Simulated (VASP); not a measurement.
# Ag (Pm-3m) in VASP: single point with LDA

Aim: the single point of Ag with LDA.

Everything below comes from runs of VASP 6.6.1. Logs are shortened: lines on timing, memory, paths and dates and some standing lists are left out, and cuts for length are marked.

## 1. The cell of the first run

Symmetry: Pm-3m, No. 221, cubic system. The conventional cell has a = 4.810 Å, b = 4.810 Å, c = 4.810 Å, α = 90.00°, β = 90.00°, γ = 90.00°.

## 2. Single point, LDA

INCAR reads:

```
SYSTEM = Ag
  ALGO = Normal
  EDIFF = 1E-6
  ENCUT = 500
  GGA = CA
  GGA_COMPAT = .FALSE.
  ISIF = 2
  ISMEAR = 0
  LASPH = .TRUE.
  LCHARG = .FALSE.
  LREAL = .FALSE.
  LWAVE = .FALSE.
  NBANDS = 12
  NELM = 120
  PREC = Accurate
  SIGMA = 0.05
```

KPOINTS reads:

```
k-points
0
G
  5 5 5
  0 0 0
```

POSCAR reads:

```
Ag
1.0
    4.8101030000      0.0000000000      0.0000000000
    0.0000000000      4.8101030000      0.0000000000
    0.0000000000      0.0000000000      4.8101030000
Ag
1
Direct
    0.0000000000      0.0000000000      0.0000000000
```

Potentials or basis: VASP PAW LDA potentials, release 64 (Ag).

The run is started by

```
> cat potpaw_LDA.64/Ag/POTCAR > POTCAR
> mpirun -np 1 vasp_std > vasp.out
```

OUTCAR:

```text
SYSTEM = Ag
   EDIFF = 1E-6
   ENCUT = 500
   GGA = CA
   ISIF = 2
   ISMEAR = 0
   LASPH = .TRUE.
   LREAL = .FALSE.
   NELM = 120
   PREC = Accurate

 ion  position               nearest neighbor table
   1  0.000  0.000  0.000-

  LATTYP: Found a simple cubic cell.
 ALAT       =     4.8101030000

  Lattice vectors:

 A1 = (   4.8101030000,   0.0000000000,   0.0000000000)
 A2 = (   0.0000000000,   4.8101030000,   0.0000000000)
 A3 = (   0.0000000000,   0.0000000000,   4.8101030000)

Analysis of symmetry for initial positions (statically):
=====================================================================
 Subroutine PRICEL returns:
 Original cell was already a primitive cell.

 Routine SETGRP: Setting up the symmetry group for a
 simple cubic supercell.

 Subroutine GETGRP returns: Found 48 space group operations
 (whereof 48 operations were pure point group operations)
 out of a pool of 48 trial point group operations.

The static configuration has the point symmetry O_h .

Analysis of symmetry for dynamics (positions and initial velocities):
=====================================================================
 Subroutine PRICEL returns:
 Original cell was already a primitive cell.

 Routine SETGRP: Setting up the symmetry group for a
 simple cubic supercell.

 Subroutine GETGRP returns: Found 48 space group operations
 (whereof 48 operations were pure point group operations)
 out of a pool of 48 trial point group operations.

The dynamic configuration has the point symmetry O_h .

 Subroutine INISYM returns: Found 48 space group operations
 (whereof 48 operations are pure point group operations),
 and found     1 'primitive' translations

----------------------------------------------------------------------------------------

                                     Primitive cell

  volume of cell :     111.2918

  direct lattice vectors                    reciprocal lattice vectors
     4.810103000  0.000000000  0.000000000     0.207895756  0.000000000  0.000000000
     0.000000000  4.810103000  0.000000000     0.000000000  0.207895756  0.000000000
     0.000000000  0.000000000  4.810103000     0.000000000  0.000000000  0.207895756

  length of vectors
     4.810103000  4.810103000  4.810103000     0.207895756  0.207895756  0.207895756

  position of ions in fractional coordinates (direct lattice)
     0.000000000  0.000000000  0.000000000

  ion indices of the primitive-cell ions
   primitive index   ion index
                 1           1

----------------------------------------------------------------------------------------

 KPOINTS: k-points

Automatic generation of k-mesh.
 Grid dimensions read from file:
 generate k-points for:    5    5    5

 Generating k-lattice:

  Cartesian coordinates                     Fractional coordinates (reciprocal lattice)
     0.041579151  0.000000000  0.000000000     0.200000000  0.000000000  0.000000000
     0.000000000  0.041579151  0.000000000     0.000000000  0.200000000  0.000000000
     0.000000000  0.000000000  0.041579151     0.000000000  0.000000000  0.200000000

  Length of vectors
     0.041579151  0.041579151  0.041579151

  Shift w.r.t. Gamma in fractional coordinates (k-lattice)
     0.000000000  0.000000000  0.000000000

 Subroutine IBZKPT returns following result:
 ===========================================

 Found     10 irreducible k-points:

 Following reciprocal coordinates:
            Coordinates               Weight
  0.000000  0.000000  0.000000      1.000000
  0.200000  0.000000  0.000000      6.000000
  0.400000  0.000000  0.000000      6.000000
  0.200000  0.200000  0.000000     12.000000
  0.400000  0.200000  0.000000     24.000000
  0.400000  0.400000  0.000000     12.000000
  0.200000  0.200000  0.200000      8.000000
  0.400000  0.200000  0.200000     24.000000
  0.400000  0.400000  0.200000     24.000000
  0.400000  0.400000  0.400000      8.000000
   k-points           NKPTS =     10   k-points in BZ     NKDIM =     10   number of bands    NBANDS=     12
   number of dos      NEDOS =    301   number of ions     NIONS =      1
   total plane-waves  NPLWV =  46656
   dimension x,y,z NGX =    36 NGY =   36 NGZ =   36
   dimension x,y,z NGXF=    72 NGYF=   72 NGZF=   72
   ions per type =               1
   NGX,Y,Z   is equivalent  to a cutoff of  12.44, 12.44, 12.44 a.u.
   NGXF,Y,Z  is equivalent  to a cutoff of  24.88, 24.88, 24.88 a.u.
 SYSTEM =  Ag
   PREC   = accura    normal or accurate (medium, high low for compatibility)
   ISTART =      0    job   : 0-new  1-cont  2-samecut
   ICHARG =      2    charge: 1-file 2-atom 10-const
   ISPIN  =      1    spin polarized calculation?
   LNONCOLLINEAR =      F non collinear calculations
   LSORBIT =      F    spin-orbit coupling
   LASPH  =      T    aspherical Exc in radial PAW
   ENCUT  =  500.0 eV  36.75 Ry    6.06 a.u.   8.77  8.77  8.77*2*pi/ulx,y,z
   NELM   =    120;   NELMIN=  2; NELMDL= -5     # of ELM steps
   EDIFF  = 0.1E-05   stopping-criterion for ELM
   LREAL  =      F    real-space projection
[... 7 lines left out ...]
   TEBEG  =    0.0;   TEEND  =   0.0 temperature during run
   PSTRESS=    0.0 pullay stress
   NELECT =      11.0000    total number of electrons
   NUPDOWN=      -1.0000    fix difference up-down
   EMIN   =  10.00;   EMAX   =-10.00  energy-range for DOS
   EFERMI =   0.00;   METHOD = LEGACY
   ISMEAR =     0;   SIGMA  =   0.05  broadening in eV -4-tet -1-fermi 0-gaus
   EFERMI_NEDOS =   21; number of points for ismear=-14 and -15
   IALGO  =     38    algorithm
   IMIX   =      4    mixing-type and parameters
     AMIX     =   0.40;   BMIX     =  1.00
     AMIX_MAG =   1.60;   BMIX_MAG =  1.00
  volume/ion in A,a.u.               =     111.29       751.03
  Fermi-wavevector in a.u.,A,eV,Ry     =   0.756922  1.430376  7.795206  0.572931
  Thomas-Fermi vector in A             =   1.855152
   LORBIT       =      0    0 simple, 1 ext, 2 COOP (PROOUT), +10 PAW based schemes
   GGA     = CA    functional components
   LHFCALC =     F    Hartree Fock is set to
   AEXX    =    0.0000 exact exchange contribution
   IVDW    =     0    specifies the selected vdW correction
   LEPSILON=     F    determine dielectric tensor
   LRPA    =     F    only Hartree local field effects (RPA)
 non-spin polarized calculation
 Gauss-broadening in eV      SIGMA  =   0.05
  energy-cutoff  :      500.00
  volume of cell :      111.29
 maximum number of plane-waves:      2854
 NGX is ok and might be reduce to    36
   NGX = 17   NGY = 17   NGZ = 17

 number of electron      10.9999989 magnetization

 Free energy of the ion-electron system (eV)
  ---------------------------------------------------
  ext. energy  EPLUGINS =         0.00000000
  ---------------------------------------------------
  free energy    TOTEN  =        -0.45085719 eV

  energy without entropy =       -0.44674295  energy(sigma->0) =       -0.44880007

 E-fermi :  -2.8416     XC(G=0):  -4.6758

 val. band max:       -3.0043621169   @ k =   0.4000   0.2000   0.0000
 cond. band min:      -2.8153542961   @ k =   0.4000   0.2000   0.2000
 fundamental gap:      0.1890078208
 Fermi energy:        -2.8415733636

 k-point     1 :       0.0000    0.0000    0.0000
  band No.  band energies     occupation
      1      -5.9056      2.00000
      2      -5.9056      2.00000
      3      -5.8168      2.00000
      4      -5.8168      2.00000
      5      -5.8168      2.00000
      6      -3.8652      2.00000
      7       2.8993      0.00000
      8       2.8993      0.00000
      9       2.8993      0.00000
     10       3.6653      0.00000
     11       5.0397      0.00000
     12       5.0397      0.00000

 k-point     2 :       0.2000    0.0000    0.0000
  band No.  band energies     occupation
      1      -5.9038      2.00000
      2      -5.8821      2.00000
      3      -5.8252      2.00000
      4      -5.8252      2.00000
      5      -5.8161      2.00000
      6      -3.6633      2.00000
      7       1.2022      0.00000
      8       3.0982      0.00000
      9       3.0982      0.00000
     10       4.2806      0.00000
     11       5.2663      0.00000
     12       6.7617      0.00000

 k-point     3 :       0.4000    0.0000    0.0000
  band No.  band energies     occupation
      1      -5.9008      2.00000
      2      -5.8459      2.00000
      3      -5.8387      2.00000
      4      -5.8387      2.00000
      5      -5.8149      2.00000
      6      -3.1951      2.00000
      7      -0.3118      0.00000
      8       3.5098      0.00000
      9       3.5098      0.00000
     10       5.0109      0.00000
     11       5.9252      0.00000
     12       6.3378      0.00000
[... 76 lines left out ...]
 k-point     9 :       0.4000    0.4000    0.2000
  band No.  band energies     occupation
      1      -5.8686      2.00000
      2      -5.8478      2.00000
      3      -5.8473      2.00000
      4      -5.8439      2.00000
      5      -5.7994      2.00000
      6      -2.3839      0.00000
      7       0.6238      0.00000
      8       0.6885      0.00000
      9       2.6165      0.00000
     10       3.2765      0.00000
     11       5.4118      0.00000
     12       5.6373      0.00000

 k-point    10 :       0.4000    0.4000    0.4000
  band No.  band energies     occupation
      1      -5.8662      2.00000
      2      -5.8653      2.00000
      3      -5.8653      2.00000
      4      -5.7983      2.00000
      5      -5.7983      2.00000
      6      -1.9683      0.00000
      7       1.0963      0.00000
      8       1.1612      0.00000
      9       1.1612      0.00000
     10       3.6865      0.00000
     11       4.1793      0.00000
     12       4.1793      0.00000

------------------------ aborting loop because EDIFF is reached ----------------------------------------

  FORCE on cell =-STRESS in cart. coord.  units (eV):
  Direction    XX          YY          ZZ          XY          YZ          ZX
  --------------------------------------------------------------------------------------
  -------------------------------------------------------------------------------------
  Total       -0.7717372     -0.7717372     -0.7717372      0.0000000      0.0000000      0.0000000
  in kB      -11.1100725    -11.1100725    -11.1100725      0.0000000      0.0000000      0.0000000
  external PRESSURE =     -11.1100725 kB  Pullay stress =       0.0000000 kB

 VOLUME and BASIS-vectors are now :
 -----------------------------------------------------------------------------
  energy-cutoff  :      500.00
  volume of cell :      111.29
      direct lattice vectors                 reciprocal lattice vectors
     4.810103000  0.000000000  0.000000000     0.207895756  0.000000000  0.000000000
     0.000000000  4.810103000  0.000000000     0.000000000  0.207895756  0.000000000
     0.000000000  0.000000000  4.810103000     0.000000000  0.000000000  0.207895756

 POSITION                                       TOTAL-FORCE (eV/Angst)
 -----------------------------------------------------------------------------------
      0.00000      0.00000      0.00000         0.000000      0.000000      0.000000
 -----------------------------------------------------------------------------------
    total drift:                               -0.000000     -0.000000     -0.000000

  FREE ENERGIE OF THE ION-ELECTRON SYSTEM (eV)
  ---------------------------------------------------
  free  energy   TOTEN  =        -0.4508571950 eV

  energy  without entropy=       -0.4467429507  energy(sigma->0) =       -0.44880007
```

Run time: 17 s. Hardware: 1 thread of AMD EPYC 7R43 (Zen 3), shared host; peak memory 0.13 GiB.

Results:

- Free energy: -0.4509 eV
- Pressure: -1.1 GPa

Levels at points of the mesh, in eV from the Fermi level:
```csv
k point,band 4,band 5,band 6,band 7,band 8,band 9
"(0.00, 0.00, 0.00)",-2.98,-2.98,-1.02,5.74,5.74,5.74
```
